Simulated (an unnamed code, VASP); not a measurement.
**One calculation of ZnS, two programs**

File POSCAR:

```
ZnS
1.0
    0.0000000000      2.6940858315      2.6671449732
    2.6940858315      0.0000000000      2.6671449732
    2.6940858315      2.6940858315      0.0000000000
Zn S
1 1
Direct
    0.0000000000      0.0000000000      0.0000000000
    0.2500000000      0.2500000000      0.2500000000
```

File INCAR.step1:

```
PREC = Accurate ; ENCUT = 520
EDIFF = 1E-5 ; ISMEAR = 0
SIGMA = 0.01 ; LREAL = False
LASPH = True ; NELM = 100
ALGO = Normal ; ISIF = 2
LWAVE = True ; LCHARG = False
GGA = PE ; NBANDS = 16
```

The input INCAR.step2:

```
PREC = Accurate ; ENCUT = 520
EDIFF = 1E-6 ; ISMEAR = 0
SIGMA = 0.01 ; LREAL = False
LASPH = True ; NELM = 100
ALGO = Normal ; ISIF = 2
LWAVE = False ; LCHARG = False
GGA = PE ; LHFCALC = True
HFSCREEN = 0.2079 ; PRECFOCK = Normal
ISTART = 1 ; NBANDS = 16
```

The input KPOINTS:

```
Automatic mesh
0
Gamma
  6 6 6
```

Input for the unnamed code:

```yaml
crystal:
  lattice:
    - [0.0, 2.6940858315, 2.6671449732]
    - [2.6940858315, 0.0, 2.6671449732]
    - [2.6940858315, 2.6940858315, 0.0]
  atoms:
    - { symbol: Zn, position: [0.0, 0.0, 0.0] }
    - { symbol: S, position: [0.25, 0.25, 0.25] }
kpoints:
  mp_grid: { grid: [6, 6, 6] }
  band_path:
    path:
      - [0.0, 0.0, 0.0]
      - [-0.5, -0.5, 0.0]
      - [-0.375, -0.375, 0.25]
      - [-0.375, 0.0, 0.375]
      - [0.0, 0.0, 0.5]
      - [-0.5, -0.25, 0.25]
    npoints: 1
hamiltonian:
  xc: hse06
scf:
  occupations: { method: fixed }
  n_extra_bands: 4
output:
  forces: true
  stress: true
  eigenvalues: true
```

Change from the starting cell: uniaxial_z strain -1.0%.

Alike in both runs: task single point; functional HSE06; k mesh 6 × 6 × 6; no spin polarisation.

```csv
,VASP,unnamed code
version,VASP 6.6.1,unnamed code
potentials or method,"VASP PAW PBE potentials, release 64 (Zn, S)","plane waves, PAW"
plane-wave cutoff (eV),520,420
occupations,"gaussian, width 0.01 eV",fixed
valence electrons in the cell,18,18
```

```csv
,VASP,unnamed code,unnamed code less VASP
gap on the k mesh at the Fermi level (eV),3.39,3.40,+0.010
pressure (GPa),2.4,2.5,+0.02
"traceless stress, the component that is largest in VASP (GPa)",0.27,0.27,+0.001
```

The unnamed code's warnings: stress exchange threshold loose, stress scf threshold loose.

How long it took:

|  | unnamed code | VASP |
| --- | --- | --- |
| wall time | 18 s | not given |
| run on | 2 threads | 1 core |
| processor | AMD EPYC 7R13 (Zen 3) | Intel Xeon Platinum 8488C (Sapphire Rapids) |
| GPUs | 1 NVIDIA H100 GPU | none |
| launch command | not recorded | `mpirun -np 1 vasp_std > vasp.out` |

Each time is that of a single run on a host shared with other jobs, which can slow it. A run may also have computed things that aren't shown. The unnamed code was a development build.
